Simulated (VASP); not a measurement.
A run of VASP 6.6.1 is set up as follows.

The input INCAR:

```
SYSTEM = Re
PREC = Accurate
ENCUT = 520
EDIFF = 1E-6
ISMEAR = -1
SIGMA = 0.05
LREAL = .FALSE.
LASPH = .TRUE.
NELM = 60
ALGO = Normal
ISIF = 2
LWAVE = .FALSE.
LCHARG = .TRUE.
GGA = PS
LELF = .TRUE.
LVHAR = .TRUE.
NBANDS = 18
```

The input KPOINTS:

```
regular mesh
0
G
  15 15 15
  0 0 0
```

File POSCAR:

```
Re
1.0
    1.3977623839      0.8069984886      6.6986080885
   -1.3977623839      0.8069984886      6.6986080885
    0.0000000000     -1.6139969773      6.6986080885
Re
3
Direct
    0.0000000000      0.0000000000      0.0000000000
    0.2221738800      0.2221738800      0.2221738800
    0.7778261200      0.7778261200      0.7778261200
```

Potentials or basis: VASP PAW PBE potentials, release 64 (Re).

The run is started by

```bash
$ cat potpaw_PBE.64/Re/POTCAR > POTCAR
$ mpirun -np 1 vasp_std > vasp.out
```

Task: Estimate the pressure.

Result: -13.6 GPa.

Task: Estimate the band gap on the k mesh.

Result: Zero (an odd number of electrons rules out a gap without spin polarisation).

Task: Estimate the largest force.

Result: 0.007 eV/Å.

Stress tensor (GPa, compression positive):
```
-14.64   0.00   0.00
  0.00 -14.64   0.00
  0.00   0.00 -11.66
```

Caveat: the cell differs from its parent crystal (equal xx and yy strain of +1 %); the cell stands under tension; the PAW data sets were made with another functional, which shifts forces and pressure a little; spin-orbit coupling is left out, which moves the levels of the heavy elements.

Run time: the PBEsol single point behind this (3 atoms in its input) took 15 min of wall time on one MPI rank of Intel Xeon 6975P-C (Granite Rapids). The host was shared with other jobs.
